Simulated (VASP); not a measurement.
# Al9N in VASP: single point with PBEsol

Aim: the single point of Al9N with PBEsol.

Everything below comes from runs of VASP 6.6.1. Logs are shortened: lines on timing, memory, paths and dates and some standing lists are left out, and cuts for length are marked.

**1. The cell of the first run**

The cell holds a slab with vacuum, 10 atoms: a = 2.836 Å, b = 2.836 Å, c = 34.138 Å, α = 90.00°, β = 90.00°, γ = 120.00°.

**2. Single point, PBEsol**

INCAR

```
PREC = Accurate ; ENCUT = 520
EDIFF = 1E-6 ; ISMEAR = 0
SIGMA = 0.1 ; LREAL = F
LASPH = T ; NELM = 60
ALGO = Normal ; ISIF = 2
LWAVE = F ; LCHARG = T
LDIPOL = T ; IDIPOL = 3
DIPOL = 0.5 0.5 0.421 ; GGA = PS
LELF = T ; LVHAR = T
LVACPOTAV = T ; NBANDS = 27
```

KPOINTS

```
Automatic mesh
0
Gamma
  12 12 1
```

POSCAR

```
Al9N
1.0
    2.8360890834      0.0000000000      0.0000000000
   -1.4180445417      2.4561251936      0.0000000000
    0.0000000000      0.0000000000     34.1378324787
Al N
9 1
Direct
    0.3333333333      0.6666666667      0.1171720554
    0.0000000000      0.0000000000      0.1854391565
    0.6666666667      0.3333333333      0.2537062577
    0.0000000000      0.0000000000      0.3219733588
    0.3333333333      0.6666666667      0.3896661213
    0.0000000000      0.0000000000      0.4573304602
    0.6666666667      0.3333333333      0.5260691494
    0.0000000000      0.0000000000      0.5941774940
    0.3333333333      0.6666666667      0.6631303406
    0.3333333333      1.0000000000      0.7058170122
```

Potentials or basis: VASP PAW PBE potentials, release 64 (Al, N).

Started as:

```bash
cat potpaw_PBE.64/Al/POTCAR potpaw_PBE.64/N/POTCAR > POTCAR
mpirun -np 1 vasp_std > vasp.out
```

OUTCAR:

```text
PREC = Accurate
   ENCUT = 520
   EDIFF = 1E-6
   ISMEAR = 0
   LREAL = F
   LASPH = T
   NELM = 60
   ISIF = 2
   GGA = PS

 ion  position               nearest neighbor table
   1  0.333  0.667  0.117-   2 2.85   2 2.85   2 2.85
   2  0.000  0.000  0.185-   1 2.85   1 2.85   1 2.85   3 2.85   3 2.85   3 2.85
   3  0.667  0.333  0.254-   4 2.85   4 2.85   4 2.85   2 2.85   2 2.85   2 2.85
   4  0.000  0.000  0.322-   5 2.83   5 2.83   5 2.83   3 2.85   3 2.85   3 2.85
   5  0.333  0.667  0.390-   6 2.83   6 2.83   6 2.83   4 2.83   4 2.83   4 2.83
   6  0.000  0.000  0.457-   5 2.83   5 2.83   5 2.83   7 2.86   7 2.86   7 2.86
   7  0.667  0.333  0.526-   8 2.84   8 2.84   8 2.84   6 2.86   6 2.86   6 2.86
   8  0.000  0.000  0.594-   7 2.84   7 2.84   7 2.84   9 2.87   9 2.87   9 2.87
   9  0.333  0.667  0.663-  10 1.74  10 2.39   8 2.87   8 2.87   8 2.87
  10  0.333  0.000  0.706-   9 1.74   9 2.39

  LATTYP: Found a hexagonal cell.
 ALAT       =     2.8360890834
 C/A-ratio  =    12.0369394172

  Lattice vectors:

 A1 = (   2.8360890834,   0.0000000000,   0.0000000000)
 A2 = (  -1.4180445417,   2.4561251936,   0.0000000000)
 A3 = (   0.0000000000,   0.0000000000,  34.1378324787)

Analysis of symmetry for initial positions (statically):
=====================================================================
 Subroutine PRICEL returns:
 Original cell was already a primitive cell.

 Routine SETGRP: Setting up the symmetry group for a
 hexagonal supercell.

 Subroutine GETGRP returns: Found  1 space group operations
 (whereof  1 operations were pure point group operations)
 out of a pool of 24 trial point group operations.

The static configuration has the point symmetry C_1 .

Analysis of symmetry for dynamics (positions and initial velocities):
=====================================================================
 Subroutine PRICEL returns:
 Original cell was already a primitive cell.

 Routine SETGRP: Setting up the symmetry group for a
 hexagonal supercell.

 Subroutine GETGRP returns: Found  1 space group operations
 (whereof  1 operations were pure point group operations)
 out of a pool of 24 trial point group operations.

The dynamic configuration has the point symmetry C_1 .

 Subroutine INISYM returns: Found  1 space group operations
 (whereof  1 operations are pure point group operations),
 and found     1 'primitive' translations

[... 124 lines left out ...]
   EFERMI =   0.00;   METHOD = LEGACY
   ISMEAR =     0;   SIGMA  =   0.10  broadening in eV -4-tet -1-fermi 0-gaus
   EFERMI_NEDOS =   21; number of points for ismear=-14 and -15
   IALGO  =     38    algorithm
   IMIX   =      4    mixing-type and parameters
     AMIX     =   0.40;   BMIX     =  1.00
     AMIX_MAG =   1.60;   BMIX_MAG =  1.00
  volume/ion in A,a.u.               =      23.78       160.47
  Fermi-wavevector in a.u.,A,eV,Ry     =   0.838924  1.585337  9.575696  0.703794
  Thomas-Fermi vector in A             =   1.953059
   LORBIT       =      0    0 simple, 1 ext, 2 COOP (PROOUT), +10 PAW based schemes
   GGA     = PS    functional components
   LHFCALC =     F    Hartree Fock is set to
   AEXX    =    0.0000 exact exchange contribution
   IVDW    =     0    specifies the selected vdW correction
   LEPSILON=     F    determine dielectric tensor
   LRPA    =     F    only Hartree local field effects (RPA)
 non-spin polarized calculation
 Gauss-broadening in eV      SIGMA  =   0.10
  energy-cutoff  :      520.00
  volume of cell :      237.80
 maximum number of plane-waves:      6440
 NGX is ok and might be reduce to    24

 number of electron      32.0000000 magnetization

 dipolmoment           0.000000      0.000000      0.163206 electrons x Angstroem

 Free energy of the ion-electron system (eV)
  ---------------------------------------------------
  ext. energy  EPLUGINS =         0.00000000
  ---------------------------------------------------
  free energy    TOTEN  =       -41.80227047 eV

  energy without entropy =      -41.77448938  energy(sigma->0) =      -41.78837993

 E-fermi :   2.7794     XC(G=0):  -7.2046

 val. band max:        2.7741357338   @ k =   0.4167   0.3333   0.0000
 cond. band min:       2.7893736001   @ k =   0.2500   0.0833   0.0000
 fundamental gap:      0.0152378663
 Fermi energy:         2.7794029435

 k-point     1 :       0.0000    0.0000    0.0000
  band No.  band energies     occupation
      1     -11.6346      2.00000
      2      -8.3915      2.00000
      3      -8.1053      2.00000
      4      -7.7036      2.00000
      5      -7.1180      2.00000
      6      -6.3760      2.00000
[... 709 lines left out ...]
     26       8.5450      0.00000
     27       8.8127      0.00000

 [... further k-points ...]

------------------------ aborting loop because EDIFF is reached ----------------------------------------

  FORCE on cell =-STRESS in cart. coord.  units (eV):
  Direction    XX          YY          ZZ          XY          YZ          ZX
  --------------------------------------------------------------------------------------
  -------------------------------------------------------------------------------------
  Total       -0.5527007      0.0573330     -0.2622427     -0.6225176      3.4409399     -1.7419733
  in kB       -3.7238680      0.3862862     -1.7668825     -4.1942656     23.1836259    -11.7366938
  external PRESSURE =      -1.7014881 kB  Pullay stress =       0.0000000 kB

 VOLUME and BASIS-vectors are now :
 -----------------------------------------------------------------------------
  energy-cutoff  :      520.00
  volume of cell :      237.80
      direct lattice vectors                 reciprocal lattice vectors
     2.836089083  0.000000000  0.000000000     0.352598233  0.203572685  0.000000000
    -1.418044542  2.456125194  0.000000000     0.000000000  0.407145370  0.000000000
     0.000000000  0.000000000 34.137832479     0.000000000  0.000000000  0.029293014

 POSITION                                       TOTAL-FORCE (eV/Angst)
 -----------------------------------------------------------------------------------
     -0.00000      1.63742      4.00000        -0.001319      0.000030     -0.031731
      0.00000      0.00000      6.33049         0.002362     -0.000494      0.069434
      1.41804      0.81871      8.66098        -0.000376     -0.001542     -0.051742
      0.00000      0.00000     10.99147         0.004463      0.001179      0.013561
     -0.00000      1.63742     13.30236        -0.003566      0.002537     -0.026844
      0.00000      0.00000     15.61227         0.011873      0.001741      0.056100
      1.41804      0.81871     17.95886         0.002334     -0.004577      0.012641
      0.00000      0.00000     20.28393        -0.096621     -0.020189      0.061539
     -0.00000      1.63742     22.63783         1.348531     -2.306029     -0.144882
      0.94536      0.00000     24.09506        -1.267681      2.327343      0.041924
 -----------------------------------------------------------------------------------
    total drift:                               -0.000055     -0.000026     -0.000251

  FREE ENERGIE OF THE ION-ELECTRON SYSTEM (eV)
  ---------------------------------------------------
  free  energy   TOTEN  =       -41.8022704736 eV

  energy  without entropy=      -41.7744893824  energy(sigma->0) =      -41.78837993

 vacuum level on the upper side and lower side of the slab        11.128         6.886
```

Run time: 24 min. Hardware: 1 thread of Intel Xeon Platinum 8259CL at 2.50GHz (Skylake/Cascade Lake), shared host; peak memory 0.61 GiB.

Results:

- Free energy: -41.8023 eV
- Largest force: 2.675 eV/Å
- Band gap on the k mesh: zero (bands 16 and 17 overlap by 2.88 eV)

Forces in eV/Å, atoms in the order of the input:
```
Al  -0.001  0.000 -0.032
Al   0.002  0.000  0.069
Al   0.000 -0.002 -0.052
Al   0.004  0.001  0.014
Al  -0.004  0.003 -0.027
Al   0.012  0.002  0.056
Al   0.002 -0.005  0.013
Al  -0.097 -0.020  0.062
Al   1.349 -2.306 -0.145
N   -1.268  2.327  0.042
```

Levels at points of the mesh, in eV from the Fermi level:
| k point | band 14 | band 15 | band 16 | band 17 | band 18 | band 19 |
| --- | --- | --- | --- | --- | --- | --- |
| (0.00, 0.00, 0.00) | 0.21 | 0.94 | 1.30 | 1.84 | 3.22 | 4.27 |
| (0.50, 0.00, 0.00) | -2.24 | -1.52 | -1.27 | -0.88 | -0.18 | -0.11 |
| (0.00, 0.50, 0.00) | -2.22 | -1.81 | -1.08 | -0.80 | -0.11 | 0.08 |
| (0.50, 0.50, 0.00) | -2.32 | -1.95 | -1.10 | -0.76 | -0.17 | 0.12 |

Caveat: the PAW data sets were made with another functional, which shifts forces and pressure a little.
